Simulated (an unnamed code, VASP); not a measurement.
# One calculation of W3Br, two programs

```
CELL_PARAMETERS angstrom
3.77333 0.00000 0.00000
-1.88666 3.26780 0.00000
0.00000 0.00000 8.06973
ATOMIC_POSITIONS crystal
W 0.38894 0.00000 0.00000
W 0.00000 0.38894 0.00000
W 0.61106 0.61106 0.00000
Br 0.00000 0.00000 0.50000
```

Alike in both runs: task relaxation of cell and atoms; functional PBE; k mesh 6 × 6 × 3; occupations gaussian, width 0.2 eV; no spin polarisation.

|  | VASP | unnamed code |
| --- | --- | --- |
| version | VASP 6.6.1 | unnamed code |
| potentials or method | VASP PAW PBE potentials, release 64 (W_sv, Br) | scalar-relativistic, plane waves, PAW |
| plane-wave cutoff (eV) | 600 | 420 |
| valence electrons in the cell | 49 | 49 |

|  | VASP | unnamed code | unnamed code less VASP |
| --- | --- | --- | --- |
| gap on the k mesh at the Fermi level, each at its own relaxed structure (eV) | none | none | - |
| relaxed volume (Å³/atom) | 23.29 | 23.02 | -0.272 |
| relaxed length of the cell vector where the two differ most in proportion (Å) | 4.972 | 4.914 | -0.0578 |

A gap of «none» marks a metal or a gap that the smearing closes.

Neither program's run includes spin-orbit coupling.

How long it took:

- unnamed code: 122 s of wall time on 1 thread of an Intel Xeon at 2.5 GHz (Skylake/Cascade Lake), started by `dft run input.yaml --threads 1 --pin off --max-ram 2560MiB --backend cpu --events-out ev --progress --plain --runs-dir out`.

Each run was timed once on a shared host, so it is rough. The unnamed code's time covers its whole relaxation, of 16 steps. The unnamed code was a development build. These times show the scale of the cost.
